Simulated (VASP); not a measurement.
# Mo3H2 (P-3m1) in VASP: notebook

Runs on Mo3H2. Level: PBE. Tasks: relaxation of cell and atoms, single point.

Everything below comes from runs of VASP 6.6.1. Logs are shortened: lines on timing, memory, paths and dates and some standing lists are left out, and cuts for length are marked.

## 1. The cell of the first run

Symmetry: P-3m1, No. 164, trigonal system. Conventional cell: a = 4.285 Å, b = 4.285 Å, c = 3.476 Å, α = 90.00°, β = 90.00°, γ = 120.00°. H (site symmetry 3m) has 2 Mo at 1.73 to 1.74 Å within 2.3 Å. Mo (site symmetry -3m) has 6 H at 2.56 Å and 14 Mo at 2.71 to 3.48 Å within 3.5 Å. Mo (site symmetry 3m) has 2 H at 1.73 to 1.74 Å within 2.3 Å.

## 2. Relaxation of cell and atoms, PBE

File INCAR:

```
ALGO = Normal ; EDIFF = 1E-6
EDIFFG = -0.04 ; ENCUT = 600
GGA = PE ; IBRION = 2
ISIF = 3 ; ISMEAR = 0
LASPH = T ; LCHARG = F
LREAL = F ; LWAVE = F
NELM = 100 ; NSW = 90
PREC = Accurate ; SIGMA = 0.1
```

File KPOINTS:

```
k-points
0
Gamma
  6 6 6
```

File POSCAR:

```
Mo3H2
1.0
    4.2850620111      0.0000000000      0.0000000000
   -2.1425310056      3.7109725584      0.0000000000
    0.0000000000      0.0000000000      3.4755155061
H Mo
2 3
Direct
    0.3333333333      0.6666666667      0.1837706279
    0.6666666667      0.3333333333      0.8162293721
    0.0000000000      0.0000000000      0.0000000000
    0.3333333333      0.6666666667      0.6849011420
    0.6666666667      0.3333333333      0.3150988580
```

Potentials or basis: VASP PAW PBE potentials, release 64 (H, Mo_sv).

Launch:

```bash
> cat potpaw_PBE.64/H/POTCAR potpaw_PBE.64/Mo_sv/POTCAR > POTCAR
> mpirun -np 1 vasp_std > vasp.out
```

OUTCAR:

```text
EDIFF = 1E-6
   EDIFFG = -0.04
   ENCUT = 600
   GGA = PE
   IBRION = 2
   ISIF = 3
   ISMEAR = 0
   LASPH = T
   LREAL = F
   NELM = 100
   NSW = 90
   PREC = Accurate

 ion  position               nearest neighbor table
   1  0.333  0.667  0.184-   4 1.73   4 1.74
   2  0.667  0.333  0.816-   5 1.73   5 1.74
   3  0.000  0.000  0.000-   4 2.71   5 2.71   5 2.71   4 2.71   5 2.71   4 2.71   4 3.43   5 3.43
                             4 3.43   5 3.43   4 3.43   5 3.43
   4  0.333  0.667  0.685-   1 1.73   1 1.74   3 2.71   3 2.71   3 2.71   5 2.79   5 2.79   5 2.79
                             5 3.30   5 3.30   5 3.30   3 3.43   3 3.43   3 3.43
   5  0.667  0.333  0.315-   2 1.73   2 1.74   3 2.71   3 2.71   3 2.71   4 2.79   4 2.79   4 2.79
                             4 3.30   4 3.30   4 3.30   3 3.43   3 3.43   3 3.43

  LATTYP: Found a hexagonal cell.
 ALAT       =     4.2850620111
 C/A-ratio  =     0.8110770619

  Lattice vectors:

 A1 = (   4.2850620111,   0.0000000000,   0.0000000000)
 A2 = (  -2.1425310056,   3.7109725584,   0.0000000000)
 A3 = (   0.0000000000,   0.0000000000,   3.4755155061)

Analysis of symmetry for initial positions (statically):
=====================================================================
 Subroutine PRICEL returns:
 Original cell was already a primitive cell.

 Routine SETGRP: Setting up the symmetry group for a
 hexagonal supercell.

 Subroutine GETGRP returns: Found 12 space group operations
 (whereof 12 operations were pure point group operations)
 out of a pool of 24 trial point group operations.

The static configuration has the point symmetry D_3d.

Analysis of symmetry for dynamics (positions and initial velocities):
=====================================================================
 Subroutine PRICEL returns:
 Original cell was already a primitive cell.

 Routine SETGRP: Setting up the symmetry group for a
 hexagonal supercell.

 Subroutine GETGRP returns: Found 12 space group operations
 (whereof 12 operations were pure point group operations)
 out of a pool of 24 trial point group operations.

The dynamic configuration has the point symmetry D_3d.

 Subroutine INISYM returns: Found 12 space group operations
 (whereof 12 operations are pure point group operations),
 and found     1 'primitive' translations

----------------------------------------------------------------------------------------

                                     Primitive cell

  volume of cell :      55.2668

  direct lattice vectors                    reciprocal lattice vectors
     4.285062011  0.000000000  0.000000000     0.233368851  0.134735569  0.000000000
    -2.142531006  3.710972558  0.000000000     0.000000000  0.269471138  0.000000000
     0.000000000  0.000000000  3.475515506     0.000000000  0.000000000  0.287727101

  length of vectors
     4.285062011  4.285062011  3.475515506     0.269471138  0.269471138  0.287727101

  position of ions in fractional coordinates (direct lattice)
     0.333333333  0.666666667  0.183770628
     0.666666667  0.333333333  0.816229372
     0.000000000  0.000000000  0.000000000
     0.333333333  0.666666667  0.684901142
     0.666666667  0.333333333  0.315098858

  ion indices of the primitive-cell ions
   primitive index   ion index
                 1           1
                 2           2
                 3           3
                 4           4
                 5           5

----------------------------------------------------------------------------------------

 KPOINTS: k-points

Automatic generation of k-mesh.
 Grid dimensions read from file:
 generate k-points for:    6    6    6

 Generating k-lattice:

  Cartesian coordinates                     Fractional coordinates (reciprocal lattice)
     0.038894809  0.022455928  0.000000000     0.166666667  0.000000000  0.000000000
     0.000000000  0.044911856  0.000000000     0.000000000  0.166666667  0.000000000
     0.000000000  0.000000000  0.047954517     0.000000000  0.000000000  0.166666667

  Length of vectors
     0.044911856  0.044911856  0.047954517

  Shift w.r.t. Gamma in fractional coordinates (k-lattice)
     0.000000000  0.000000000  0.000000000

 Subroutine IBZKPT returns following result:
 ===========================================

 Found     34 irreducible k-points:

 Following reciprocal coordinates:
            Coordinates               Weight
  0.000000  0.000000  0.000000      1.000000
  0.166667 -0.000000  0.000000      6.000000
  0.333333 -0.000000  0.000000      6.000000
  0.500000 -0.000000  0.000000      3.000000
  0.166667  0.166667  0.000000      6.000000
  0.333333  0.166667  0.000000     12.000000
[... 16 lines left out ...]
  0.500000 -0.000000  0.333333      6.000000
  0.166667  0.166667  0.333333     12.000000
 [... further k-points ...]
   k-points           NKPTS =     34   k-points in BZ     NKDIM =     34   number of bands    NBANDS=     26
   number of dos      NEDOS =    301   number of ions     NIONS =      5
   total plane-waves  NPLWV =  36288
   dimension x,y,z NGX =    36 NGY =   36 NGZ =   28
   dimension x,y,z NGXF=    72 NGYF=   72 NGZF=   56
   ions per type =               2   3
   NGX,Y,Z   is equivalent  to a cutoff of  13.97, 13.97, 13.39 a.u.
   NGXF,Y,Z  is equivalent  to a cutoff of  27.93, 27.93, 26.79 a.u.
 SYSTEM =  unknown system
   PREC   = accura    normal or accurate (medium, high low for compatibility)
   ISTART =      0    job   : 0-new  1-cont  2-samecut
   ICHARG =      2    charge: 1-file 2-atom 10-const
   ISPIN  =      1    spin polarized calculation?
   LNONCOLLINEAR =      F non collinear calculations
   LSORBIT =      F    spin-orbit coupling
   LASPH  =      T    aspherical Exc in radial PAW
   ENCUT  =  600.0 eV  44.10 Ry    6.64 a.u.   8.56  8.56  6.94*2*pi/ulx,y,z
   NELM   =    100;   NELMIN=  2; NELMDL= -5     # of ELM steps
   EDIFF  = 0.1E-05   stopping-criterion for ELM
   LREAL  =      F    real-space projection
   EDIFFG = -.4E-01   stopping-criterion for IOM
   NSW    =     90    number of steps for IOM
   IBRION =      2    ionic relax: 0-MD 1-quasi-New 2-CG
   NFREE  =      1    steps in history (QN), initial steepest desc. (CG)
   ISIF   =      3    stress and relaxation
   ISYM   =      2    0-nonsym 1-usesym 2-fastsym
   POTIM  = 0.5000    time-step for ionic-motion
   TEBEG  =    0.0;   TEEND  =   0.0 temperature during run
   PSTRESS=    0.0 pullay stress
   NELECT =      44.0000    total number of electrons
   NUPDOWN=      -1.0000    fix difference up-down
   EMIN   =  10.00;   EMAX   =-10.00  energy-range for DOS
   EFERMI =   0.00;   METHOD = LEGACY
   ISMEAR =     0;   SIGMA  =   0.10  broadening in eV -4-tet -1-fermi 0-gaus
   EFERMI_NEDOS =   21; number of points for ismear=-14 and -15
   IALGO  =     38    algorithm
   IMIX   =      4    mixing-type and parameters
     AMIX     =   0.40;   BMIX     =  1.00
     AMIX_MAG =   1.60;   BMIX_MAG =  1.00
  volume/ion in A,a.u.               =      11.05        74.59
  Fermi-wavevector in a.u.,A,eV,Ry     =   1.517298  2.867278 31.323261  2.302195
  Thomas-Fermi vector in A             =   2.626573
   LORBIT       =      0    0 simple, 1 ext, 2 COOP (PROOUT), +10 PAW based schemes
   GGA     = PE    functional components
   LHFCALC =     F    Hartree Fock is set to
   AEXX    =    0.0000 exact exchange contribution
   IVDW    =     0    specifies the selected vdW correction
   LEPSILON=     F    determine dielectric tensor
   LRPA    =     F    only Hartree local field effects (RPA)
 conjugate gradient relaxation of ions
 non-spin polarized calculation
 Gauss-broadening in eV      SIGMA  =   0.10
  energy-cutoff  :      600.00
  volume of cell :       55.27
 maximum number of plane-waves:      1866
 NGX is ok and might be reduce to    36

--------------------------------------- Ionic step        1  -------------------------------------------

 number of electron      44.0000000 magnetization

 Free energy of the ion-electron system (eV)
  ---------------------------------------------------
  ext. energy  EPLUGINS =         0.00000000
  ---------------------------------------------------
  free energy    TOTEN  =       -36.53408249 eV

  energy without entropy =      -36.51862345  energy(sigma->0) =      -36.52635297

------------------------ aborting loop because EDIFF is reached ----------------------------------------

  FORCE on cell =-STRESS in cart. coord.  units (eV):
  Direction    XX          YY          ZZ          XY          YZ          ZX
  --------------------------------------------------------------------------------------
  -------------------------------------------------------------------------------------
  Total        0.6296697      0.6296697     -1.2594441     -0.0000000      0.0000000     -0.0000000
  in kB       18.2540527     18.2540527    -36.5111406     -0.0000000      0.0000000     -0.0000000
  external PRESSURE =      -0.0010118 kB  Pullay stress =       0.0000000 kB
[... 141 lines left out ...]
  energy  without entropy=      -36.5355090653  energy(sigma->0) =      -36.54274119

--------------------------------------- Ionic step        5  -------------------------------------------

 number of electron      43.9999997 magnetization

 Free energy of the ion-electron system (eV)
  ---------------------------------------------------
  ext. energy  EPLUGINS =         0.00000000
  ---------------------------------------------------
  free energy    TOTEN  =       -36.55043338 eV

  energy without entropy =      -36.53606171  energy(sigma->0) =      -36.54324755

 E-fermi :  10.9920     XC(G=0): -12.7682

 val. band max:       10.9625720098   @ k =  -0.1667   0.5000   0.1667
 cond. band min:      11.0097296218   @ k =   0.1667  -0.0000   0.0000
 fundamental gap:      0.0471576120
 Fermi energy:        10.9919996736

 k-point     1 :       0.0000    0.0000    0.0000
  band No.  band energies     occupation
      1     -50.4157      2.00000
      2     -50.1457      2.00000
      3     -50.1104      2.00000
      4     -24.6797      2.00000
      5     -24.6797      2.00000
      6     -24.4959      2.00000
[... 685 lines left out ...]
     25      12.3995      0.00000
     26      12.5898      0.00000

 [... further k-points ...]

------------------------ aborting loop because EDIFF is reached ----------------------------------------

  FORCE on cell =-STRESS in cart. coord.  units (eV):
  Direction    XX          YY          ZZ          XY          YZ          ZX
  --------------------------------------------------------------------------------------
  -------------------------------------------------------------------------------------
  Total       -0.0387338     -0.0387338     -0.0193853      0.0000000      0.0000000      0.0000000
  in kB       -1.1199737     -1.1199737     -0.5605173      0.0000000      0.0000000      0.0000000
  external PRESSURE =      -0.9334882 kB  Pullay stress =       0.0000000 kB
[... 20 lines left out ...]
  FREE ENERGIE OF THE ION-ELECTRON SYSTEM (eV)
  ---------------------------------------------------
  free  energy   TOTEN  =       -36.5504333782 eV

  energy  without entropy=      -36.5360617133  energy(sigma->0) =      -36.54324755

 reached required accuracy - stopping structural energy minimisation
```

Run time: 1.8 min. Hardware: 1 thread of AMD EPYC 9R45 (Zen 5), shared host; peak memory 0.19 GiB.

Results:

```yaml
Free_energy: -36.5504 eV
Relaxed_volume: 11.08 Å³/atom
Relaxed_cell: a = 4.322 Å, b = 4.322 Å, c = 3.426 Å, α = 90.00°, β = 90.00°, γ = 120.00°
Space_group_after_relaxing_to_0.1_Å: P-3m1 (No. 164)
Energy_gained_by_relaxing: 3.3 meV/atom
Ionic_steps: 5
Pressure_after_relaxing: -0.1 GPa
Largest_force_after_relaxing: 0.034 eV/Å
Band_gap_on_the_k_mesh: zero (bands 22 and 23 overlap by 1.00 eV)
```

Forces in eV/Å, atoms in the order of the input:
```
H    0.000  0.000  0.028
H    0.000  0.000 -0.028
Mo   0.000  0.000  0.000
Mo   0.000  0.000  0.034
Mo   0.000  0.000 -0.034
```

The path:
| step | energy change (eV) | largest force (eV/Å) | pressure (GPa) | volume (Å³) |
| --- | --- | --- | --- | --- |
| 1 | 0.0000 | 0.1206 | 0.00 | 55.27 |
| 2 | -0.0151 | 0.1101 | 0.39 | 55.26 |
| 3 | -0.0155 | 0.1268 | 0.47 | 55.26 |
| 4 | -0.0159 | 0.1081 | -0.50 | 55.52 |
| 5 | -0.0164 | 0.0342 | -0.09 | 55.41 |

Final structure:
```
CELL_PARAMETERS angstrom
4.32180 0.00000 0.00000
-2.16090 3.74279 0.00000
0.00000 0.00000 3.42557
ATOMIC_POSITIONS crystal
H 0.33333 0.66667 0.18530
H 0.66667 0.33333 0.81470
Mo 0.00000 0.00000 0.00000
Mo 0.33333 0.66667 0.68643
Mo 0.66667 0.33333 0.31357
```

Levels at points of the mesh, in eV from the Fermi level:
```tsv
k point	band 18	band 19	band 20	band 21	band 22	band 23	band 24	band 25	band 26
(0.00, 0.00, 0.00)	-2.64	-2.64	-2.24	-2.24	-0.61	0.81	0.81	1.03	1.03
(0.50, 0.00, 0.00)	-2.29	-2.07	-1.97	-1.23	-0.70	0.32	0.75	0.87	1.21
(0.00, 0.00, 0.50)	-3.11	-2.82	-2.82	-0.52	0.12	1.72	1.91	1.96	1.96
(0.50, 0.00, 0.50)	-2.81	-2.65	-2.32	-1.61	0.33	0.73	0.75	1.02	1.13
```

## 3. Single point, PBE

File INCAR:

```
SYSTEM = Mo3H2
PREC = Accurate
ENCUT = 520
EDIFF = 1E-7
ISMEAR = 0
SIGMA = 0.1
LREAL = .FALSE.
LASPH = .TRUE.
NELM = 80
ALGO = Normal
ISIF = 2
LWAVE = .FALSE.
LCHARG = .FALSE.
GGA = PE
NBANDS = 30
```

File KPOINTS:

```
Automatic mesh
0
G
  12 12 12
  0 0 0
```

File POSCAR:

```
Mo3H2
1.0
    4.3165523936      0.0000000000      0.0000000000
   -2.1582761968      3.7382440296      0.0000000000
    0.0000000000      0.0000000000      3.4281772400
H Mo
2 3
Direct
    0.3333333333      0.6666666667      0.1920984968
    0.6666666667      0.3333333333      0.8079015032
    0.0000000000      0.0000000000      0.0000000000
    0.3333333333      0.6666666667      0.6923829275
    0.6666666667      0.3333333333      0.3076170725
```

Potentials or basis: VASP PAW PBE potentials, release 64 (H, Mo_sv).

Launch:

```bash
> cat potpaw_PBE.64/H/POTCAR potpaw_PBE.64/Mo_sv/POTCAR > POTCAR
> mpirun -np 1 vasp_std > vasp.out
```

It took 2.1 min on 1 thread of AMD EPYC 9R45 (Zen 5), shared host; peak memory 0.33 GiB.

It converged, with:

```yaml
Free_energy: -36.5613 eV
Pressure: 0.3 GPa
Largest_force: 0.006 eV/Å
Band_gap_on_the_k_mesh: zero (bands 22 and 23 overlap by 1.85 eV)
```

Forces in eV/Å, atoms in the order of the input:
```
H    0.000  0.000  0.003
H    0.000  0.000 -0.003
Mo   0.000  0.000  0.000
Mo   0.000  0.000 -0.006
Mo   0.000  0.000  0.006
```

Stress tensor (GPa, compression positive):
```
0.29 0.00 0.00
0.00 0.29 0.00
0.00 0.00 0.39
```

Levels at points of the mesh, in eV from the Fermi level:
```csv
k point,band 19,band 20,band 21,band 22,band 23,band 24,band 25,band 26
"(0.00, 0.00, 0.00)",-2.63,-2.19,-2.19,-0.64,0.78,0.78,1.09,1.09
"(0.50, 0.00, 0.00)",-1.96,-1.91,-1.26,-0.62,0.36,0.76,0.94,1.26
"(0.00, 0.00, 0.50)",-2.78,-2.78,-0.47,0.28,1.72,1.92,1.98,1.98
"(0.50, 0.00, 0.50)",-2.65,-2.35,-1.49,0.35,0.71,0.73,1.07,1.20
```

The gap in the log of VASP goes by the Fermi energy; the results here count the filled bands.